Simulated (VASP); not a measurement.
A run of VASP 6.6.1 is set up as follows.

The input POSCAR:

```
Ir
1.0
    0.0000000000      1.8774492888      1.8774492888
    1.8774492888      0.0000000000      1.8774492888
    1.8774492888      1.8774492888      0.0000000000
Ir
1
Direct
    0.0000000000      0.0000000000      0.0000000000
```

INCAR.step1

```
SYSTEM = Ir
PREC = Accurate
ENCUT = 550
ISMEAR = 0
SIGMA = 0.1
LREAL = .FALSE.
LASPH = .TRUE.
NELM = 120
NBANDS = 10
GGA = PE
ALGO = Normal
EDIFF = 1E-5
LWAVE = .TRUE.
LCHARG = .FALSE.
GGA_COMPAT = .FALSE.
```

Contents of INCAR.step2:

```
SYSTEM = Ir
PREC = Accurate
ENCUT = 550
EDIFF = 1E-6
ISMEAR = 0
SIGMA = 0.1
LREAL = .FALSE.
LASPH = .TRUE.
NELM = 120
ALGO = Normal
ISIF = 2
LWAVE = .FALSE.
LCHARG = .FALSE.
METAGGA = R2SCAN
LMIXTAU = .TRUE.
LUSE_VDW = .TRUE.
IVDW_NL = 2
BPARAM = 11.95
CPARAM = 0.0093
NBANDS = 10
ISTART = 1
GGA_COMPAT = .FALSE.
```

KPOINTS

```
regular mesh
0
G
  18 18 18
  0 0 0
```

Potentials or basis: VASP PAW PBE potentials, release 64 (Ir).

Launch:

```console
$ cat potpaw_PBE.64/Ir/POTCAR > POTCAR
$ cp INCAR.step1 INCAR
$ mpirun -np 1 vasp_std > vasp.out
$ cp INCAR.step2 INCAR
$ mpirun -np 1 vasp_std > vasp.out
```

(1) Predict the pressure.

(2) Predict the band gap on the k mesh.

Answers

(1) 33.6 GPa.

(2) zero (an odd number of electrons rules out a gap without spin polarisation).

Caveat: the cell stands under pressure; the PAW data sets were made with another functional, which shifts forces and pressure a little; spin-orbit coupling is left out, which moves the levels of the heavy elements.

Cost: the VASP run behind this took 80 s of wall time on one MPI rank of Intel Xeon 8481C. The host was shared, so the time is rough.
